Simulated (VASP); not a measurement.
Wanted: the native input for a VASP 6.6.1 run.

```yaml
Task: single point
Functional: PBE
Potentials_or_basis: VASP PAW PBE potentials, release 64 (In_d, As)
Cutoff: 500 eV
k_mesh: 12 × 12 × 12
Occupations: gaussian, width 0.1 eV
Spin: no spin polarisation
Dipole_correction: no
Further_INCAR_settings: ALGO = Normal; EDIFF = 1e-06; NBANDS = 16
```

The structure of InAs lies in POSCAR:

```
InAs
1.0
    0.0000000000      3.0932871660      3.0932871660
    3.0932871660      0.0000000000      3.0932871660
    3.0932871660      3.0932871660      0.0000000000
In As
1 1
Direct
    0.0000000000      0.0000000000      0.0000000000
    0.2500000000      0.2500000000      0.2500000000
```

These files were run (other wordings do the same):

INCAR

```
PREC = Accurate
ENCUT = 500
EDIFF = 1E-6
ISMEAR = 0
SIGMA = 0.1
LREAL = False
LASPH = True
NELM = 120
ALGO = Normal
ISIF = 2
LWAVE = False
LCHARG = False
GGA = PE
NBANDS = 16
GGA_COMPAT = False
```

KPOINTS

```
regular mesh
0
Gamma
  12 12 12
```

Potentials or basis: VASP PAW PBE potentials, release 64 (In_d, As).

Command:

```bash
$ cat potpaw_PBE.64/In_d/POTCAR potpaw_PBE.64/As/POTCAR > POTCAR
$ mpirun -np 1 vasp_std > vasp.out
```

Results of the run:

```json
{
  "Pressure": "0.0 GPa",
  "Band gap on the k mesh": "zero (filled and empty bands touch)"
}
```

Caveat: semilocal functionals underestimate gaps, and a narrow one can read as zero; spin-orbit coupling is left out, which moves the levels of the heavy elements.

It took 43 s on 1 thread of Intel(R) Xeon(R) Processor (Emerald Rapids), on a shared host, peak memory 0.22 GiB.
